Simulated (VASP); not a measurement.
# B3C2 (P6/mmm) in VASP: relaxation of cell and atoms with PBE

Aim: the relaxation of cell and atoms of B3C2 with PBE.

All numbers are computed with VASP 6.6.1; they aren't measurements. Logs are shortened: lines on timing, memory, paths and dates and some standing lists are left out, and cuts for length are marked.

## (1) The cell of the first run

It takes space group P6/mmm (No. 191, hexagonal). The conventional cell has a = 3.946 Å, b = 3.946 Å, c = 4.317 Å, α = 90.00°, β = 90.00°, γ = 120.00°. B (site symmetry mmm) has 2 C at 1.14 Å within 1.5 Å. C (site symmetry -6m2) has 3 B at 1.14 Å within 1.5 Å.

The cell was generated, and may not be a known phase.

## (2) Relaxation of cell and atoms, PBE

Contents of INCAR:

```
PREC = Accurate
ENCUT = 1300
EDIFF = 1E-7
ISMEAR = 0
SIGMA = 0.1
LREAL = False
LASPH = True
NELM = 120
ALGO = Normal
ISIF = 3
LWAVE = False
LCHARG = False
GGA = PE
IBRION = 2
NSW = 90
EDIFFG = -0.04
GGA_COMPAT = False
NELMIN = 4
```

Contents of KPOINTS:

```
regular mesh
0
Gamma
  6 6 4
```

Contents of POSCAR:

```
B3C2
1.0
    3.9462724500      0.0000000000      0.0000000000
   -1.9731362300      3.4175721900      0.0000000000
    0.0000000000      0.0000000000      4.3169870600
B C
3 2
Direct
    0.5000000000      0.0000000000      0.0000000000
    0.0000000000      0.5000000000      0.0000000000
    0.5000000000      0.5000000000      0.0000000000
    0.3333333300      0.6666666700      0.0000000000
    0.6666666700      0.3333333300      0.0000000000
```

Potentials or basis: VASP PAW PBE potentials, release 64 (B_h, C_h).

Command:

```sh
$ cat potpaw_PBE.64/B_h/POTCAR potpaw_PBE.64/C_h/POTCAR > POTCAR
$ mpirun -np 1 vasp_std > vasp.out
```

OUTCAR:

```text
PREC = Accurate
   ENCUT = 1300
   EDIFF = 1E-7
   ISMEAR = 0
   LREAL = False
   LASPH = True
   NELM = 120
   ISIF = 3
   GGA = PE
   IBRION = 2
   NSW = 90
   EDIFFG = -0.04
   NELMIN = 4

 ion  position               nearest neighbor table
   1  0.500  0.000  0.000-   4 1.14   5 1.14
   2  0.000  0.500  0.000-   4 1.14   5 1.14
   3  0.500  0.500  0.000-   4 1.14   5 1.14
   4  0.333  0.667  0.000-   2 1.14   1 1.14   3 1.14
   5  0.667  0.333  0.000-   2 1.14   1 1.14   3 1.14

  LATTYP: Found a hexagonal cell.
 ALAT       =     3.9462724500
 C/A-ratio  =     1.0939404501

  Lattice vectors:

 A1 = (   3.9462724500,   0.0000000000,   0.0000000000)
 A2 = (  -1.9731362300,   3.4175721900,   0.0000000000)
 A3 = (   0.0000000000,   0.0000000000,   4.3169870600)

Analysis of symmetry for initial positions (statically):
=====================================================================
 Subroutine PRICEL returns:
 Original cell was already a primitive cell.

 Routine SETGRP: Setting up the symmetry group for a
 hexagonal supercell.

 Subroutine GETGRP returns: Found 24 space group operations
 (whereof 24 operations were pure point group operations)
 out of a pool of 24 trial point group operations.

The static configuration has the point symmetry D_6h.

Analysis of symmetry for dynamics (positions and initial velocities):
=====================================================================
 Subroutine PRICEL returns:
 Original cell was already a primitive cell.

 Routine SETGRP: Setting up the symmetry group for a
 hexagonal supercell.

 Subroutine GETGRP returns: Found 24 space group operations
 (whereof 24 operations were pure point group operations)
 out of a pool of 24 trial point group operations.

The dynamic configuration has the point symmetry D_6h.

 Subroutine INISYM returns: Found 24 space group operations
 (whereof 24 operations are pure point group operations),
 and found     1 'primitive' translations

----------------------------------------------------------------------------------------

                                     Primitive cell

  volume of cell :      58.2218

  direct lattice vectors                    reciprocal lattice vectors
     3.946272450  0.000000000  0.000000000     0.253403690  0.146302689  0.000000000
    -1.973136230  3.417572190  0.000000000     0.000000000  0.292605377  0.000000000
[... 97 lines left out ...]
   PSTRESS=    0.0 pullay stress
   NELECT =      17.0000    total number of electrons
   NUPDOWN=      -1.0000    fix difference up-down
   EMIN   =  10.00;   EMAX   =-10.00  energy-range for DOS
   EFERMI =   0.00;   METHOD = LEGACY
   ISMEAR =     0;   SIGMA  =   0.10  broadening in eV -4-tet -1-fermi 0-gaus
   EFERMI_NEDOS =   21; number of points for ismear=-14 and -15
   IALGO  =     38    algorithm
   IMIX   =      4    mixing-type and parameters
     AMIX     =   0.40;   BMIX     =  1.00
     AMIX_MAG =   1.60;   BMIX_MAG =  1.00
  volume/ion in A,a.u.               =      11.64        78.58
  Fermi-wavevector in a.u.,A,eV,Ry     =   1.086082  2.052397 16.049081  1.179574
  Thomas-Fermi vector in A             =   2.222211
   LORBIT       =      0    0 simple, 1 ext, 2 COOP (PROOUT), +10 PAW based schemes
   GGA     = PE    functional components
   LHFCALC =     F    Hartree Fock is set to
   AEXX    =    0.0000 exact exchange contribution
   IVDW    =     0    specifies the selected vdW correction
   LEPSILON=     F    determine dielectric tensor
   LRPA    =     F    only Hartree local field effects (RPA)
 conjugate gradient relaxation of ions
 non-spin polarized calculation
 Gauss-broadening in eV      SIGMA  =   0.10
  energy-cutoff  :     1300.00
  volume of cell :       58.22
 maximum number of plane-waves:      6230
 NGX is ok and might be reduce to    48

--------------------------------------- Ionic step        1  -------------------------------------------

 number of electron      17.0000000 magnetization

 Free energy of the ion-electron system (eV)
  ---------------------------------------------------
  ext. energy  EPLUGINS =         0.00000000
  ---------------------------------------------------
  free energy    TOTEN  =       -14.62895691 eV

  energy without entropy =      -14.61067954  energy(sigma->0) =      -14.61981823

------------------------ aborting loop because EDIFF is reached ----------------------------------------

  FORCE on cell =-STRESS in cart. coord.  units (eV):
  Direction    XX          YY          ZZ          XY          YZ          ZX
  --------------------------------------------------------------------------------------
  -------------------------------------------------------------------------------------
  Total       88.7651382     88.7651381     -0.6682265     -0.0000001      0.0000000      0.0000000
  in kB     2442.6852299   2442.6852271    -18.3886035     -0.0000036      0.0000000      0.0000000
  external PRESSURE =    1622.3272845 kB  Pullay stress =       0.0000000 kB
[... 26 lines left out ...]
--------------------------------------- Ionic step        2  -------------------------------------------

 number of electron      16.9999999 magnetization

 E-fermi :  -2.2310     XC(G=0):  -5.1326

 val. band max:       -2.2560147662   @ k =   0.3333   0.1667   0.2500
 cond. band min:      -2.2059375815   @ k =   0.5000   0.0000   0.0000
 fundamental gap:      0.0500771847
 Fermi energy:        -2.2309968483

 k-point     1 :       0.0000    0.0000    0.0000
  band No.  band energies     occupation
      1     -12.3361      2.00000
      2     -11.5745      2.00000
      3      -8.0813      2.00000
      4      -8.0813      2.00000
      5      -4.9837      2.00000
      6      -4.9837      2.00000
      7      -4.0529      2.00000
      8      -2.9785      2.00000
      9      -1.6060      0.00000
     10      -1.2229      0.00000
     11      -1.2229      0.00000
     12      -0.3856      0.00000
[... 531 lines left out ...]
--------------------------------------- Ionic step        8  -------------------------------------------

 number of electron      17.0000000 magnetization

 Free energy of the ion-electron system (eV)
  ---------------------------------------------------
  ext. energy  EPLUGINS =         0.00000000
  ---------------------------------------------------
  free energy    TOTEN  =       -34.36060376 eV

  energy without entropy =      -34.35239666  energy(sigma->0) =      -34.35650021

 E-fermi :   1.4353     XC(G=0):  -6.8597

 val. band max:        1.4310037178   @ k =   0.3333  -0.0000   0.0000
 cond. band min:       1.5137728789   @ k =   0.1667   0.1667   0.0000
 fundamental gap:      0.0827691611
 Fermi energy:         1.4353198073

 k-point     1 :       0.0000    0.0000    0.0000
  band No.  band energies     occupation
      1     -13.7959      2.00000
      2     -12.2415      2.00000
      3      -7.1422      2.00000
      4      -7.1422      2.00000
      5      -5.8898      2.00000
      6      -5.8898      2.00000
      7      -3.8327      2.00000
      8       0.2852      2.00000
      9       2.2571      0.00000
     10       2.2571      0.00000
     11       2.6612      0.00000
     12       3.0026      0.00000
[... 330 lines left out ...]
  FREE ENERGIE OF THE ION-ELECTRON SYSTEM (eV)
  ---------------------------------------------------
  free  energy   TOTEN  =       -34.3606037628 eV

  energy  without entropy=      -34.3523966553  energy(sigma->0) =      -34.35650021

 reached required accuracy - stopping structural energy minimisation
```

CONTCAR:

```text
B3C2
   1.00000000000000
     5.0593395238904471   -0.0000000016119103    0.0000000000000000
    -2.5296697697514547    4.3815165512683283    0.0000000000000000
     0.0000000000000000   -0.0000000000000000    4.3097544992670711
  B               C
     3     2
Direct
     0.5000000000000000    0.0000000000000000    0.0000000000000000
     0.0000000000000000    0.5000000000000000    0.0000000000000000
     0.5000000000000000    0.5000000000000000    0.0000000000000000
     0.3333333300000021    0.6666666699999979    0.0000000000000000
     0.6666666699999979    0.3333333300000021    0.0000000000000000

  0.00000000E+00  0.00000000E+00  0.00000000E+00
  0.00000000E+00  0.00000000E+00  0.00000000E+00
  0.00000000E+00  0.00000000E+00  0.00000000E+00
  0.00000000E+00  0.00000000E+00  0.00000000E+00
  0.00000000E+00  0.00000000E+00  0.00000000E+00
```

Run time: 7 min. Hardware: 1 thread of Intel Xeon Platinum 8259CL at 2.50GHz (Skylake/Cascade Lake), shared host; peak memory 0.38 GiB.

What came out:

* Free energy: -34.3606 eV
* Relaxed volume: 19.11 Å³/atom
* Relaxed cell: a = 5.059 Å, b = 5.059 Å, c = 4.310 Å, α = 90.00°, β = 90.00°, γ = 120.00°
* Space group after relaxing (to 0.1 Å): P6/mmm (No. 191)
* Energy gained by relaxing: 3946.3 meV/atom
* Ionic steps: 8
* Pressure after relaxing: 0.1 GPa
* Band gap on the k mesh: zero (an odd number of electrons rules out a gap without spin polarisation)

Stress tensor (GPa, compression positive):
```
0.01 0.00 0.00
0.00 0.01 0.00
0.00 0.00 0.18
```

The path:
```
step  energy change (eV)  largest force (eV/Å)  pressure (GPa)  volume (Å³)
   1              0.0000                0.0000          162.23        58.22
   2             -2.3758                0.0000          -14.30       199.36
   3            -19.2527                0.0000           -9.97       104.50
   4            -19.6429                0.0000           -4.74        99.28
   5            -19.7313                0.0000            0.35        95.30
   6            -19.7290                0.0000           -0.81        96.13
   7            -19.7291                0.0000            0.95        94.96
   8            -19.7316                0.0000            0.07        95.54
```

Final structure:
```
CELL_PARAMETERS angstrom
5.05934 0.00000 0.00000
-2.52967 4.38152 0.00000
0.00000 0.00000 4.30975
ATOMIC_POSITIONS crystal
B 0.50000 0.00000 0.00000
B 0.00000 0.50000 0.00000
B 0.50000 0.50000 0.00000
C 0.33333 0.66667 0.00000
C 0.66667 0.33333 0.00000
```

Caveat: the k points lie up to 0.36 Å⁻¹ apart in the final cell, too coarse for converged energies and pressures of a metal; the volume moved by over 15 % at a fixed basis, so the end points are rough; this functional lacks dispersion, which binds layers or chains, so the pressure and a relaxed spacing across them are unreliable; an odd number of electrons without spin polarisation forces a metal; a magnetic or distorted state may lie lower.

The gap in the log of VASP goes by the Fermi energy; the results here count the filled bands.